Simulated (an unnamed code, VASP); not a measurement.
## Two plane-wave programs on C21O

```
C O
1.0
     5.03042    0.00000    0.00000
     0.00000    3.55705    0.00000
     0.00000    0.00000   23.82514
C O
21 1
Direct
  0.25000 0.00000 0.16789
  0.75000 0.00000 0.16789
  0.00000 0.25000 0.16789
  0.50000 0.25000 0.16789
  0.00000 0.50000 0.22067
  0.50000 0.50000 0.22067
  0.25000 0.75000 0.22067
  0.75000 0.75000 0.22067
  0.25000 0.00238 0.27332
  0.75000 0.00238 0.27332
  0.00000 0.24762 0.27332
  0.50000 0.24762 0.27332
  0.00000 0.50947 0.32757
  0.50000 0.50947 0.32757
  0.25000 0.74053 0.32757
  0.75000 0.74053 0.32757
  0.25000 0.02867 0.37251
  0.75000 0.02867 0.37251
  0.00000 0.22133 0.37251
  0.50000 0.22133 0.37251
  0.50000 0.02867 0.54250
  0.50000 0.02867 0.49423
```

Alike in both runs: task single point; functional PBE; dispersion D3(BJ); k mesh 5 × 8 × 1; occupations gaussian, width 0.05 eV; no spin polarisation.

|  | VASP | unnamed code |
| --- | --- | --- |
| version | VASP 6.6.1 | unnamed code |
| potentials or method | VASP PAW PBE potentials, release 64 (C, O) | scalar-relativistic, plane waves, PAW |
| plane-wave cutoff (eV) | 520 | 420 |
| valence electrons in the cell | 90 | 90 |

|  | VASP | unnamed code | unnamed code less VASP |
| --- | --- | --- | --- |
| gap on the k mesh at the Fermi level (eV) | none | none | - |
| rms of the force components (eV/Å) | 1.139 | 1.169 | +0.0300 |

A gap of «none» marks a metal or a gap that the smearing closes.

Noted on VASP's run: the standard files for N, O and F lose accuracy on very short bonds.

Time and hardware:

- unnamed code: 24 s of wall time on 2 threads of an Arm Neoverse V2, started by `dft run input.yaml --threads 2 --pin off --max-ram 6144MiB --backend cpu --events-out ev --progress --plain --runs-dir out`.

Each run was timed once on a shared host, so it is rough. A run may also have computed things that aren't shown. The unnamed code was a development build.
